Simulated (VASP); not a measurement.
A run of VASP 6.6.1:

File INCAR:

```
PREC     = Accurate       # precision mode
ENCUT    = 600            # plane-wave cutoff, eV
EDIFF    = 1E-7           # SCF threshold, eV
ISMEAR   = 0              # smearing method
SIGMA    = 0.02           # smearing width, eV
LREAL    = F              # projectors in reciprocal space
LASPH    = T              # aspherical terms in the spheres
NELM     = 120            # most SCF steps
ALGO     = Normal         # electronic algorithm
ISIF     = 3              # what is computed and relaxed
LWAVE    = F              # write WAVECAR
LCHARG   = F              # write CHGCAR
GGA      = PS             # functional
IBRION   = 2              # ionic algorithm
NSW      = 100            # ionic steps
EDIFFG   = -0.002         # ionic threshold
GGA_COMPAT= F            
NELMIN   = 4
```

KPOINTS

```
regular mesh
0
Gamma
  12 12 8
```

File POSCAR:

```
BN
1.0
    2.5500000000      0.0000000000      0.0000000000
   -1.2750000000      2.2083647797      0.0000000000
    0.0000000000      0.0000000000      4.2100000000
B N
2 2
Direct
    0.3333333333      0.6666666667      0.0000000000
    0.6666666667      0.3333333333      0.5000000000
    0.3333333333      0.6666666667      0.3740000000
    0.6666666667      0.3333333333      0.8740000000
```

Potentials or basis: VASP PAW PBE potentials, release 64 (B, N).

Run with:

```sh
$ cat potpaw_PBE.64/B/POTCAR potpaw_PBE.64/N/POTCAR > POTCAR
$ mpirun -np 1 vasp_std > vasp.out
```

Hardware: 1 thread of Intel Xeon 8481C (shared host).

Problem. Estimate the wall time of this run.

Solution. It took 66 s on 1 thread of Intel Xeon 8481C (shared host), peak memory 0.16 GiB. Counts: scf iterations 36, k points 95, ion steps 5.
